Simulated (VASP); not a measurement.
# BeZn2Te3 (P3m1) in VASP: notebook, part 2 of 2

VASP 6.6.1. Earlier steps stand in the parts before.

## 4. Relaxation of cell and atoms, PBE

This run uses another cell than the first one, of 27.21 Å³/atom.

INCAR reads:

```
  PREC = Accurate
  ENCUT = 600
  EDIFF = 1E-7
  ISMEAR = 0
  SIGMA = 0.01
  LREAL = F
  LASPH = T
  NELM = 120
  ALGO = Normal
  ISIF = 3
  LWAVE = F
  LCHARG = F
  GGA = PE
  IBRION = 2
  NSW = 80
  EDIFFG = -0.001
  GGA_COMPAT = F
  NELMIN = 4
```

KPOINTS reads:

```
regular mesh
0
Gamma
  6 6 4
```

POSCAR reads:

```
BeZn2Te3
1.0
    4.2508381171      0.0000000000      0.0000000000
   -2.1254190585      3.6813337968      0.0000000000
    0.0000000000      0.0000000000     10.4335765108
Be Zn Te
1 2 3
Direct
    0.3333333333      0.6666666667      0.6672010720
    0.0000000000      0.0000000000      0.9940984091
    0.6666666667      0.3333333333      0.3413072695
    0.3333333333      0.6666666667      0.9017256106
    0.6666666667      0.3333333333      0.5970020000
    0.0000000000      0.0000000000      0.2486656388
```

The run is started by

```
> cat potpaw_PBE.64/Be/POTCAR potpaw_PBE.64/Zn/POTCAR potpaw_PBE.64/Te/POTCAR > POTCAR
> mpirun -np 1 vasp_std > vasp.out
```

It took 12 min on 1 thread of Oxide Virtual Turin-like, shared host; peak memory 0.38 GiB.

The run converged. Its results:

```
Free energy                           : -17.8114 eV
Relaxed volume                        : 27.26 Å³/atom
Relaxed cell                          : a = 4.253 Å, b = 4.253 Å, c = 10.441 Å, α = 90.00°, β = 90.00°, γ = 120.00°
Space group after relaxing (to 0.1 Å) : P3m1 (No. 156)
Energy gained by relaxing             : 0.0 meV/atom
Ionic steps                           : 8
Pressure after relaxing               : 0.0 GPa
Band gap on the k mesh                : 1.60 eV
```

Final structure:
```cif
data_structure
_symmetry_space_group_name_H-M 'P 1'
_symmetry_Int_Tables_number 1
_cell_length_a 4.2530
_cell_length_b 4.2530
_cell_length_c 10.4406
_cell_angle_alpha 90.000
_cell_angle_beta 90.000
_cell_angle_gamma 120.000
_cell_volume 163.55
loop_
_atom_site_label
_atom_site_type_symbol
_atom_site_fract_x
_atom_site_fract_y
_atom_site_fract_z
_atom_site_occupancy
Be1 Be 0.33333 0.66667 0.66715 1
Zn1 Zn 0.00000 0.00000 0.99410 1
Zn2 Zn 0.66667 0.33333 0.34131 1
Te1 Te 0.33333 0.66667 0.90176 1
Te2 Te 0.66667 0.33333 0.59700 1
Te3 Te 0.00000 0.00000 0.24868 1
```

Levels at points of the mesh, in eV from the valence-band top:
```tsv
k point	band 20	band 21	band 22	band 23	band 24	band 25
(0.00, 0.00, 0.00)	-0.17	0.00	0.00	1.60	2.18	2.33
(0.50, 0.00, 0.00)	-2.08	-1.43	-1.22	2.11	2.28	2.90
(0.00, 0.00, 0.50)	-0.38	-0.19	-0.19	2.03	2.42	2.57
(0.50, 0.00, 0.50)	-1.79	-1.04	-0.92	1.88	2.31	2.76
```

Caveat: spin-orbit coupling is left out, which moves the levels of the heavy elements. A k mesh can miss the band edges.

## 5. Relaxation of shape and atoms at fixed volume, PBE (28.03 Å³/atom)

This run uses another cell than the first one, of 28.03 Å³/atom.

INCAR reads:

```
ALGO = Normal
EDIFF = 1E-7
EDIFFG = -0.01
ENCUT = 600
GGA = PE
GGA_COMPAT = F
IBRION = 2
ISIF = 4
ISMEAR = 0
LASPH = T
LCHARG = F
LREAL = F
LWAVE = F
NELM = 120
NELMIN = 4
NSW = 50
PREC = Accurate
SIGMA = 0.02
```

KPOINTS reads:

```
k-points
0
Gamma
  6 6 4
```

POSCAR, as its differences from that of step 4:

```diff
@@ -2,5 +2,5 @@
 1.0
-    4.2508381171      0.0000000000      0.0000000000
-   -2.1254190585      3.6813337968      0.0000000000
-    0.0000000000      0.0000000000     10.4335765108
+    4.2929283606      0.0000000000      0.0000000000
+   -2.1464641803      3.7177850169      0.0000000000
+    0.0000000000      0.0000000000     10.5368859672
 Be Zn Te
```

The run is started by

```
> cat potpaw_PBE.64/Be/POTCAR potpaw_PBE.64/Zn/POTCAR potpaw_PBE.64/Te/POTCAR > POTCAR
> mpirun -np 1 vasp_std > vasp.out
```

Wall time 13 min (1 thread of Oxide Virtual Turin-like, shared host); peak memory 0.38 GiB.

It converged, with:

```yaml
Free_energy: -17.7935 eV
Energy_gained_by_relaxing: 0.0 meV/atom
Ionic_steps: 5
Pressure_after_relaxing: -1.2 GPa
Largest_force_after_relaxing: 0.007 eV/Å
Band_gap_on_the_k_mesh: 1.47 eV
```

Forces on the atoms (eV/Å):
```
Be   0.000  0.000  0.001
Zn   0.000  0.000  0.002
Zn   0.000  0.000 -0.007
Te   0.000  0.000  0.007
Te   0.000  0.000  0.003
Te   0.000  0.000 -0.007
```

The path:
| step | energy change (eV) | largest force (eV/Å) | pressure (GPa) | volume (Å³) |
| --- | --- | --- | --- | --- |
| 1 | 0.0000 | 0.0321 | -1.24 | 168.17 |
| 2 | -0.0001 | 0.0194 | -1.24 | 168.17 |
| 3 | -0.0002 | 0.0115 | -1.24 | 168.17 |
| 4 | -0.0002 | 0.0115 | -1.24 | 168.17 |
| 5 | -0.0002 | 0.0066 | -1.23 | 168.17 |

Final structure:
```yaml
crystal:
  lattice:
    - [4.29383, 0.00000, 0.00000]
    - [-2.14691, 3.71857, 0.00000]
    - [0.00000, 0.00000, 10.53246]
  atoms:
    - { symbol: Be, position: [0.33333, 0.66667, 0.66759] }
    - { symbol: Zn, position: [0.00000, 0.00000, 0.99387] }
    - { symbol: Zn, position: [0.66667, 0.33333, 0.34104] }
    - { symbol: Te, position: [0.33333, 0.66667, 0.90189] }
    - { symbol: Te, position: [0.66667, 0.33333, 0.59678] }
    - { symbol: Te, position: [0.00000, 0.00000, 0.24884] }
```

Levels at points of the mesh, in eV from the valence-band top:
```
           k point  band 20  band 21  band 22  band 23  band 24  band 25
(0.00, 0.00, 0.00)    -0.15     0.00     0.00     1.47     2.13     2.27
(0.50, 0.00, 0.00)    -1.99    -1.35    -1.17     2.17     2.32     2.85
(0.00, 0.00, 0.50)    -0.36    -0.18    -0.18     1.98     2.32     2.48
(0.50, 0.00, 0.50)    -1.71    -0.99    -0.88     1.85     2.37     2.79
```

Caveat: spin-orbit coupling is left out, which moves the levels of the heavy elements.

## 6. Summary

```tsv
task	cell	smearing	gap on the mesh (eV)	pressure (GPa)	relaxed volume (Å³/atom)	largest force (eV/Å)
relaxation of shape and atoms at fixed volume	relaxed from a = 4.208, b = 4.208, c = 10.328 Å, angles 90.0, 90.0, 120.0°, 6 atoms, atomic positions A	gaussian 0.02 eV	1.74	1.6	-	0.01
relaxation of cell and atoms	relaxed from a = 4.253, b = 4.253, c = 10.419 Å, angles 90.0, 90.0, 120.0°, 6 atoms, atomic positions B	gaussian 0.02 eV	1.60	0.0	27.27	0.01
relaxation of cell and atoms	relaxed from a = 4.251, b = 4.251, c = 10.434 Å, angles 90.0, 90.0, 120.0°, 6 atoms, atomic positions A	gaussian 0.01 eV	1.60	0.0	27.26	-
relaxation of shape and atoms at fixed volume	relaxed from a = 4.293, b = 4.293, c = 10.537 Å, angles 90.0, 90.0, 120.0°, 6 atoms, atomic positions A	gaussian 0.02 eV	1.47	-1.2	-	0.01
```

Alike in all rows: level PBE; potentials or basis VASP PAW PBE potentials, release 64 (Be, Zn, Te); no spin polarisation; k mesh 6 × 6 × 4; cutoff (eV) 600.

Caveats: spin-orbit coupling is left out, which moves the levels of the heavy elements.

Total energies depend on the potentials used, so only differences within one code and one set of settings carry meaning.
